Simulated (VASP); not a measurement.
Here is a VASP 6.6.1 calculation.

Contents of INCAR:

```
PREC     = Accurate       # precision mode
ENCUT    = 520            # plane-wave cutoff, eV
EDIFF    = 1E-7           # SCF threshold, eV
ISMEAR   = 0              # smearing method
SIGMA    = 0.02           # smearing width, eV
LREAL    = Auto         
LASPH    = T              # aspherical terms in the spheres
NELM     = 100            # most SCF steps
ALGO     = Normal         # electronic algorithm
ISIF     = 2              # what is computed and relaxed
LWAVE    = F              # write WAVECAR
LCHARG   = F              # write CHGCAR
GGA      = PE             # functional
IVDW     = 12             # dispersion correction
NBANDS   = 63             # bands
```

The input KPOINTS:

```
regular mesh
0
Gamma
  4 4 4
```

POSCAR

```
MgH10C2S2N2O8
1.0
    4.8211463640      0.0522217071     -0.1423758747
    0.9579926837      7.6916281906      0.5020519917
    1.4135901840      2.1977362799      6.7289310788
Mg H C S N O
1 10 2 2 2 8
Direct
    0.0000000000      0.5000000000      0.0000000000
    0.9125536707     -0.1758376373      0.3264682328
    0.0874463293      1.1758376373      0.6735317672
    0.5614164400      0.8227798632      0.3239859667
    0.4385835600      0.1772201368      0.6760140333
    0.7162027261      0.6846571913      0.5322915467
    0.2837972739      0.3153428087      0.4677084533
    0.7856504668      0.0800931294      0.4060626725
    0.2143495332      0.9199068706      0.5939373275
    0.7076767116     -0.0932410358      0.6552345501
    0.2923232884      1.0932410358      0.3447654499
    0.6545569009     -0.0348704239      0.5000880908
    0.3454430991      1.0348704239      0.4999119092
    0.3425969208      0.6746252749      0.1190199830
    0.6574030792      0.3253747251      0.8809800170
    0.7136986396     -0.1840917683      0.4142157280
    0.2863013604      1.1840917683      0.5857842720
    0.6544672927      0.6419755503      0.1012870589
    0.3455327073      0.3580244497      0.8987129411
    1.2017718795      0.4941332661      0.2440310720
   -0.2017718795      0.5058667339      0.7559689280
    0.2601663443      0.8142640884      0.2171466798
    0.7398336557      0.1857359116      0.7828533202
    0.2361864815      0.7377500748     -0.0815026529
    0.7638135185      0.2622499252      1.0815026529
```

Potentials or basis: VASP PAW PBE potentials, release 64 (Mg, H, C, S, N, O).

Launch:

```console
$ cat potpaw_PBE.64/Mg/POTCAR potpaw_PBE.64/H/POTCAR potpaw_PBE.64/C/POTCAR potpaw_PBE.64/S/POTCAR potpaw_PBE.64/N/POTCAR potpaw_PBE.64/O/POTCAR > POTCAR
$ mpirun -np 1 vasp_std > vasp.out
```

Question: What does it give for the band gap on the k mesh?

Answer: 5.58 eV (least direct gap 5.67 eV).

Question: What does it give for the pressure?

Answer: -0.7 GPa.

Question: Predict the dispersion energy per atom.

Answer: -0.082 eV.

Question: What does it give for the largest force?

Answer: 0.189 eV/Å.

Stress tensor (GPa, compression positive):
```
-0.84  0.04 -0.02
 0.04 -0.56 -0.02
-0.02 -0.02 -0.71
```

Caveat: the cell differs from its parent crystal (atoms taken out, then relaxed in part). A k mesh can miss the band edges.

Run time: the PBE+D3(BJ) single point behind this (25 atoms in its input) took 20 min on one MPI rank of Intel Xeon Platinum 8259CL (Skylake/Cascade Lake). The host was shared with other jobs.
